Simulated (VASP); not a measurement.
# Sb (Fm-3m) in VASP: single point with PBE

Aim: the single point of Sb with PBE.

All numbers are computed with VASP 6.6.1; they aren't measurements. Logs are shortened: lines on timing, memory, paths and dates and some standing lists are left out, and cuts for length are marked.

**1. The cell of the first run**

It takes space group Fm-3m (No. 225, cubic). Conventional cell: a = 4.791 Å, b = 4.791 Å, c = 4.791 Å, α = 90.00°, β = 90.00°, γ = 90.00°. Within 4.5 Å of Sb (site symmetry m-3m) lie 12 Sb at 3.39 Å.

This isn't the form of Sb at room conditions, which is rhombohedral.

**2. Single point, PBE**

File INCAR:

```
  ALGO = Normal
  EDIFF = 1E-6
  ENCUT = 500
  GGA = PE
  GGA_COMPAT = False
  ISIF = 2
  ISMEAR = -1
  LASPH = True
  LCHARG = False
  LREAL = False
  LWAVE = False
  NBANDS = 8
  NELM = 120
  PREC = Accurate
  SIGMA = 0.05
```

File KPOINTS:

```
k-points
0
Gamma
  16 16 16
```

File POSCAR:

```
Sb
1.0
    0.0000000000      2.3957138490      2.3957138490
    2.3957138490      0.0000000000      2.3957138490
    2.3957138490      2.3957138490      0.0000000000
Sb
1
Direct
    0.0000000000      0.0000000000      0.0000000000
```

Potentials or basis: VASP PAW PBE potentials, release 64 (Sb).

Command:

```
$ cat potpaw_PBE.64/Sb/POTCAR > POTCAR
$ mpirun -np 1 vasp_std > vasp.out
```

OUTCAR:

```text
EDIFF = 1E-6
   ENCUT = 500
   GGA = PE
   ISIF = 2
   ISMEAR = -1
   LASPH = True
   LREAL = False
   NELM = 120
   PREC = Accurate

 ion  position               nearest neighbor table
   1  0.000  0.000  0.000-

  LATTYP: Found a face centered cubic cell.
 ALAT       =     4.7914276980

  Lattice vectors:

 A1 = (   0.0000000000,   2.3957138490,   2.3957138490)
 A2 = (   2.3957138490,   0.0000000000,   2.3957138490)
 A3 = (   2.3957138490,   2.3957138490,   0.0000000000)

Analysis of symmetry for initial positions (statically):
=====================================================================
 Subroutine PRICEL returns:
 Original cell was already a primitive cell.

 Routine SETGRP: Setting up the symmetry group for a
 face centered cubic supercell.

 Subroutine GETGRP returns: Found 48 space group operations
 (whereof 48 operations were pure point group operations)
 out of a pool of 48 trial point group operations.

The static configuration has the point symmetry O_h .

Analysis of symmetry for dynamics (positions and initial velocities):
=====================================================================
 Subroutine PRICEL returns:
 Original cell was already a primitive cell.

 Routine SETGRP: Setting up the symmetry group for a
 face centered cubic supercell.

 Subroutine GETGRP returns: Found 48 space group operations
 (whereof 48 operations were pure point group operations)
 out of a pool of 48 trial point group operations.

The dynamic configuration has the point symmetry O_h .

 Subroutine INISYM returns: Found 48 space group operations
 (whereof 48 operations are pure point group operations),
 and found     1 'primitive' translations

----------------------------------------------------------------------------------------

                                     Primitive cell

  volume of cell :      27.5001

  direct lattice vectors                    reciprocal lattice vectors
     0.000000000  2.395713849  2.395713849    -0.208706061  0.208706061  0.208706061
     2.395713849  0.000000000  2.395713849     0.208706061 -0.208706061  0.208706061
     2.395713849  2.395713849  0.000000000     0.208706061  0.208706061 -0.208706061

  length of vectors
     3.388051017  3.388051017  3.388051017     0.361489501  0.361489501  0.361489501

  position of ions in fractional coordinates (direct lattice)
     0.000000000  0.000000000  0.000000000

  ion indices of the primitive-cell ions
   primitive index   ion index
                 1           1

----------------------------------------------------------------------------------------

 KPOINTS: k-points

Automatic generation of k-mesh.
 Grid dimensions read from file:
 generate k-points for:   16   16   16

 Generating k-lattice:

  Cartesian coordinates                     Fractional coordinates (reciprocal lattice)
    -0.013044129  0.013044129  0.013044129     0.062500000  0.000000000  0.000000000
     0.013044129 -0.013044129  0.013044129     0.000000000  0.062500000  0.000000000
     0.013044129  0.013044129 -0.013044129     0.000000000  0.000000000  0.062500000

  Length of vectors
     0.022593094  0.022593094  0.022593094

  Shift w.r.t. Gamma in fractional coordinates (k-lattice)
     0.000000000  0.000000000  0.000000000

 Subroutine IBZKPT returns following result:
 ===========================================

 Found    145 irreducible k-points:

 Following reciprocal coordinates:
            Coordinates               Weight
  0.000000  0.000000  0.000000      1.000000
  0.062500  0.000000  0.000000      8.000000
  0.125000  0.000000  0.000000      8.000000
  0.187500  0.000000  0.000000      8.000000
  0.250000  0.000000  0.000000      8.000000
  0.312500  0.000000  0.000000      8.000000
[... 16 lines left out ...]
 -0.125000  0.062500  0.000000     24.000000
 -0.062500  0.062500  0.000000     12.000000
 [... further k-points ...]
   k-points           NKPTS =    145   k-points in BZ     NKDIM =    145   number of bands    NBANDS=      8
   number of dos      NEDOS =    301   number of ions     NIONS =      1
   total plane-waves  NPLWV =  21952
   dimension x,y,z NGX =    28 NGY =   28 NGZ =   28
   dimension x,y,z NGXF=    56 NGYF=   56 NGZF=   56
   ions per type =               1
   NGX,Y,Z   is equivalent  to a cutoff of  13.74, 13.74, 13.74 a.u.
   NGXF,Y,Z  is equivalent  to a cutoff of  27.48, 27.48, 27.48 a.u.
 SYSTEM =  unknown system
   PREC   = accura    normal or accurate (medium, high low for compatibility)
   ISTART =      0    job   : 0-new  1-cont  2-samecut
   ICHARG =      2    charge: 1-file 2-atom 10-const
   ISPIN  =      1    spin polarized calculation?
   LNONCOLLINEAR =      F non collinear calculations
   LSORBIT =      F    spin-orbit coupling
   LASPH  =      T    aspherical Exc in radial PAW
   ENCUT  =  500.0 eV  36.75 Ry    6.06 a.u.   6.18  6.18  6.18*2*pi/ulx,y,z
   NELM   =    120;   NELMIN=  2; NELMDL= -5     # of ELM steps
   EDIFF  = 0.1E-05   stopping-criterion for ELM
   LREAL  =      F    real-space projection
   EDIFFG = 0.1E-04   stopping-criterion for IOM
   NSW    =      0    number of steps for IOM
   IBRION =     -1    ionic relax: 0-MD 1-quasi-New 2-CG
   NFREE  =      0    steps in history (QN), initial steepest desc. (CG)
   ISIF   =      2    stress and relaxation
   ISYM   =      2    0-nonsym 1-usesym 2-fastsym
   POTIM  = 0.5000    time-step for ionic-motion
   TEBEG  =    0.0;   TEEND  =   0.0 temperature during run
   PSTRESS=    0.0 pullay stress
   NELECT =       5.0000    total number of electrons
   NUPDOWN=      -1.0000    fix difference up-down
   EMIN   =  10.00;   EMAX   =-10.00  energy-range for DOS
   EFERMI =   0.00;   METHOD = LEGACY
   ISMEAR =    -1;   SIGMA  =   0.05  broadening in eV -4-tet -1-fermi 0-gaus
   EFERMI_NEDOS =   21; number of points for ismear=-14 and -15
   IALGO  =     38    algorithm
   IMIX   =      4    mixing-type and parameters
     AMIX     =   0.40;   BMIX     =  1.00
     AMIX_MAG =   1.60;   BMIX_MAG =  1.00
  volume/ion in A,a.u.               =      27.50       185.58
  Fermi-wavevector in a.u.,A,eV,Ry     =   0.927442  1.752610 11.703022  0.860148
  Thomas-Fermi vector in A             =   2.053512
   LORBIT       =      0    0 simple, 1 ext, 2 COOP (PROOUT), +10 PAW based schemes
   GGA     = PE    functional components
   LHFCALC =     F    Hartree Fock is set to
   AEXX    =    0.0000 exact exchange contribution
   IVDW    =     0    specifies the selected vdW correction
   LEPSILON=     F    determine dielectric tensor
   LRPA    =     F    only Hartree local field effects (RPA)
 non-spin polarized calculation
  energy-cutoff  :      500.00
  volume of cell :       27.50
 maximum number of plane-waves:       725
 NGX is ok and might be reduce to    28

 number of electron       5.0000000 magnetization

 Free energy of the ion-electron system (eV)
  ---------------------------------------------------
  ext. energy  EPLUGINS =         0.00000000
  ---------------------------------------------------
  free energy    TOTEN  =        -3.82179116 eV

  energy without entropy =       -3.81407185  energy(sigma->0) =       -3.81793151

 E-fermi :   8.2323     XC(G=0): -10.1420

 val. band max:        8.2131998413   @ k =   0.4375   0.2500   0.0000
 cond. band min:       8.2356109988   @ k =   0.5000   0.4375   0.0625
 fundamental gap:      0.0224111574
 Fermi energy:         8.2322859753

 k-point     1 :       0.0000    0.0000    0.0000
  band No.  band energies     occupation
      1      -4.5100      2.00000
      2      13.4187      0.00000
      3      13.4187      0.00000
      4      13.4187      0.00000
      5      18.1379      0.00000
      6      18.1379      0.00000
      7      18.1379      0.00000
      8      18.4958      0.00000

 k-point     2 :       0.0625    0.0000    0.0000
  band No.  band energies     occupation
      1      -4.4342      2.00000
      2      12.6844      0.00000
      3      13.3190      0.00000
      4      13.3190      0.00000
      5      17.4403      0.00000
      6      18.3034      0.00000
      7      18.3034      0.00000
      8      19.6531      0.00000

 k-point     3 :       0.1250    0.0000    0.0000
  band No.  band energies     occupation
      1      -4.2076      2.00000
      2      11.0798      0.00000
      3      13.0657      0.00000
      4      13.0657      0.00000
      5      16.9510      0.00000
      6      18.6967      0.00000
      7      18.6967      0.00000
      8      20.6649      0.00000

 k-point     4 :       0.1875    0.0000    0.0000
  band No.  band energies     occupation
      1      -3.8328      2.00000
      2       9.2515      0.00000
      3      12.7463      0.00000
      4      12.7463      0.00000
      5      16.6170      0.00000
      6      18.8999      0.00000
      7      18.8999      0.00000
      8      20.6475      0.00000

 k-point     5 :       0.2500    0.0000    0.0000
  band No.  band energies     occupation
      1      -3.3158      2.00000
      2       7.4424      2.00000
      3      12.4301      0.00000
      4      12.4301      0.00000
      5      16.3965      0.00000
      6      18.5362      0.00000
      7      18.5362      0.00000
      8      19.8175      0.00000
[... 177 lines left out ...]
 k-point    22 :      -0.1875    0.0625    0.0000
  band No.  band energies     occupation
      1      -3.6093      2.00000
      2       8.6707      0.00031
      3      11.6022      0.00000
      4      13.0558      0.00000
      5      16.9002      0.00000
      6      18.5204      0.00000
      7      18.7233      0.00000
      8      19.9909      0.00000

 k-point    23 :      -0.1250    0.0625    0.0000
  band No.  band energies     occupation
      1      -4.0320      2.00000
      2      10.4649      0.00000
      3      11.9996      0.00000
      4      13.3298      0.00000
      5      17.0495      0.00000
      6      18.5260      0.00000
      7      19.0152      0.00000
      8      20.0189      0.00000

 k-point    24 :      -0.0625    0.0625    0.0000
  band No.  band energies     occupation
      1      -4.3082      2.00000
      2      11.9964      0.00000
      3      12.5729      0.00000
      4      13.4367      0.00000
      5      17.1857      0.00000
      6      18.2826      0.00000
      7      18.7142      0.00000
      8      20.5799      0.00000

 [... further k-points ...]

------------------------ aborting loop because EDIFF is reached ----------------------------------------

  FORCE on cell =-STRESS in cart. coord.  units (eV):
  Direction    XX          YY          ZZ          XY          YZ          ZX
  --------------------------------------------------------------------------------------
  -------------------------------------------------------------------------------------
  Total       -0.0251737     -0.0251737     -0.0251737      0.0000000      0.0000000     -0.0000000
  in kB       -1.4666370     -1.4666370     -1.4666370      0.0000000      0.0000000     -0.0000000
  external PRESSURE =      -1.4666370 kB  Pullay stress =       0.0000000 kB

 VOLUME and BASIS-vectors are now :
 -----------------------------------------------------------------------------
  energy-cutoff  :      500.00
  volume of cell :       27.50
      direct lattice vectors                 reciprocal lattice vectors
     0.000000000  2.395713849  2.395713849    -0.208706061  0.208706061  0.208706061
     2.395713849  0.000000000  2.395713849     0.208706061 -0.208706061  0.208706061
     2.395713849  2.395713849  0.000000000     0.208706061  0.208706061 -0.208706061

 POSITION                                       TOTAL-FORCE (eV/Angst)
 -----------------------------------------------------------------------------------
      0.00000      0.00000      0.00000         0.000000     -0.000000      0.000000
 -----------------------------------------------------------------------------------
    total drift:                                0.000000      0.000000      0.000000

  FREE ENERGIE OF THE ION-ELECTRON SYSTEM (eV)
  ---------------------------------------------------
  free  energy   TOTEN  =        -3.8217911624 eV

  energy  without entropy=       -3.8140718514  energy(sigma->0) =       -3.81793151
```

Run time: 31 s. Hardware: 1 thread of Intel Xeon 8481C, shared host; peak memory 0.17 GiB.

What came out:

```yaml
Free_energy: -3.8218 eV
Pressure: -0.1 GPa
Band_gap_on_the_k_mesh: zero (an odd number of electrons rules out a gap without spin polarisation)
```

Levels at points of the mesh, in eV from the Fermi level:
| k point | band 1 | band 2 | band 3 | band 4 | band 5 | band 6 |
| --- | --- | --- | --- | --- | --- | --- |
| (0.00, 0.00, 0.00) | -12.74 | 5.19 | 5.19 | 5.19 | 9.91 | 9.91 |
| (0.50, 0.00, 0.00) | -9.11 | -5.66 | 3.55 | 3.55 | 8.06 | 9.06 |
| (0.50, 0.50, 0.00) | -7.54 | -4.79 | 0.39 | 0.39 | 4.15 | 4.64 |

Caveat: spin-orbit coupling is left out, which moves the levels of the heavy elements; an odd number of electrons without spin polarisation forces a metal; a magnetic or distorted state may lie lower.

The gap in the log of VASP goes by the Fermi energy; the results here count the filled bands.